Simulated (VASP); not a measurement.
A run of VASP 6.6.1:

File INCAR:

```
SYSTEM = Fe
PREC = Accurate
ENCUT = 690
EDIFF = 1E-6
ISMEAR = 0
SIGMA = 0.023
LREAL = .False.
LASPH = .True.
NELM = 200
ALGO = Normal
ISIF = 2
LWAVE = .False.
LCHARG = .True.
ISPIN = 2
MAGMOM = 3
LORBIT = 11
LMAXMIX = 4
GGA = PE
LELF = .True.
LVHAR = .True.
NBANDS = 18
GGA_COMPAT = .False.
```

Contents of KPOINTS:

```
Automatic mesh
0
Gamma
  13 13 13
  0 0 0
```

The input POSCAR:

```
Fe
1.0
   -1.4430000000      1.4430000000      1.4430000000
    1.4430000000     -1.4430000000      1.4430000000
    1.4430000000      1.4430000000     -1.4430000000
Fe
1
Direct
    0.0000000000      0.0000000000      0.0000000000
```

Potentials or basis: VASP PAW PBE potentials, release 64 (Fe_sv).

Command:

```bash
$ cat potpaw_PBE.64/Fe_sv/POTCAR > POTCAR
$ mpirun -np 1 vasp_std > vasp.out
```

Hardware: 1 thread of AMD EPYC 7R13 Processor (Zen 3) (shared host).

Problem. How long does it take, and how much memory?

Solution. Wall time 39 s on 1 thread of AMD EPYC 7R13 Processor (Zen 3) (shared host), peak memory 0.14 GiB. Counts: scf iterations 13, k points 84.
